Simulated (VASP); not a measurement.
A run of VASP 6.6.1:

File POSCAR:

```
La2O3
1.0
    3.9405726867     -0.0000000304      0.0000000000
   -1.9702863170      3.4126360669      0.0000000000
    0.0000000000      0.0000000000      6.1878594200
La O
2 3
Direct
    0.6666666667      0.3333333333      0.7526292200
    0.3333333333      0.6666666667      0.2473707800
    0.6666666667      0.3333333333      0.3546877200
    0.3333333333      0.6666666667      0.6453122800
    0.0000000000      0.0000000000      0.0000000000
```

The input INCAR.step1:

```
PREC = Accurate
ENCUT = 660
ISMEAR = -1
SIGMA = 0.01
LREAL = False
LASPH = True
NELM = 200
NBANDS = 28
GGA = PE
ALGO = Normal
EDIFF = 1E-5
LWAVE = True
LCHARG = False
GGA_COMPAT = False
LMAXMIX = 6
```

File INCAR.step2:

```
PREC = Accurate
ENCUT = 660
EDIFF = 1E-6
ISMEAR = -1
SIGMA = 0.01
LREAL = False
LASPH = True
NELM = 200
ALGO = Normal
ISIF = 2
LWAVE = False
LCHARG = False
METAGGA = R2SCAN
LMIXTAU = True
NBANDS = 28
ISTART = 1
GGA_COMPAT = False
LMAXMIX = 6
```

Contents of KPOINTS:

```
Automatic mesh
0
Gamma
  3 3 2
```

Potentials or basis: VASP PAW PBE potentials, release 64 (La, O).

Run with:

```console
$ cat potpaw_PBE.64/La/POTCAR potpaw_PBE.64/O/POTCAR > POTCAR
$ cp INCAR.step1 INCAR
$ mpirun -np 1 vasp_std > vasp.out
$ cp INCAR.step2 INCAR
$ mpirun -np 1 vasp_std > vasp.out
```

Hardware: 1 thread of Intel(R) Xeon(R) Processor (Emerald Rapids), on a shared host.

Q: How long does it take, and how much memory?

A: It took 7.7 min on 1 thread of Intel(R) Xeon(R) Processor (Emerald Rapids), on a shared host, peak memory 0.29 GiB. Counts: k points 6.
